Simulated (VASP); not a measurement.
Runs of VASP 6.6.1 on PbO. The structure is cubic, space group Pm-3m (No. 221). The conventional cell has a = 3.179 Å, b = 3.179 Å, c = 3.179 Å, α = 90.00°, β = 90.00°, γ = 90.00°. Pb (site symmetry m-3m) has 8 O at 2.75 Å and 6 Pb at 3.18 Å within 3.6 Å. O (site symmetry m-3m) has 8 Pb at 2.75 Å and 6 O at 3.18 Å within 3.6 Å. 

```tsv
level	potentials or basis	k mesh	cutoff (eV)	smearing	grid for exact exchange (PRECFOCK)	share of exact exchange	screening parameter	gap on the mesh (eV)	pressure (GPa)
LDA	VASP PAW LDA potentials, release 64 (Pb_d, O)	4 × 4 × 4	600	gaussian 0.01 eV	-	-	-	0.67	-5.7
PBE	VASP PAW PBE potentials, release 64 (Pb_d, O)	6 × 6 × 6	600	methfessel-paxton 0.0866 eV	-	-	-	(c)	3.2
HSE06	VASP PAW PBE potentials, release 64 (Pb_d, O)	4 × 4 × 4	520	gaussian 0.01 eV	Normal	0.25	0.2079 1/Å	(a)	-1.2
PBE	VASP PAW PBE potentials, release 64 (Pb_d, O)	4 × 4 × 4	600	gaussian 0.01 eV	-	-	-	(b)	2.9
```

Alike in all rows: task single point; no spin polarisation; cell as given.

Fill in the values left out.

(a) 0.39; (b) 0.66; (c) 0.64.

Caveats: some runs use coarse meshes; the structure was generated, so it needn't be the stable form of PbO; spin-orbit coupling is left out, which moves the levels of the heavy elements; the cell stands under pressure (at least some runs); the PAW data sets were made with another functional, which shifts forces and pressure a little (at least some runs).

A k mesh can miss the band edges, and the runs leave out spin-orbit coupling on Pb.

Wall-clock times with 2 atoms in the input: LDA single point, 10 s; PBE single point (2 runs), 7.8 to 25 s each; HSE06 single point, 6.7 min. They ran on one MPI rank of Intel Xeon 8481C. Launch command: `mpirun -np 1 vasp_std > vasp.out`. Each time covers all that its run computed. The hosts were shared with other jobs, which can slow a run.
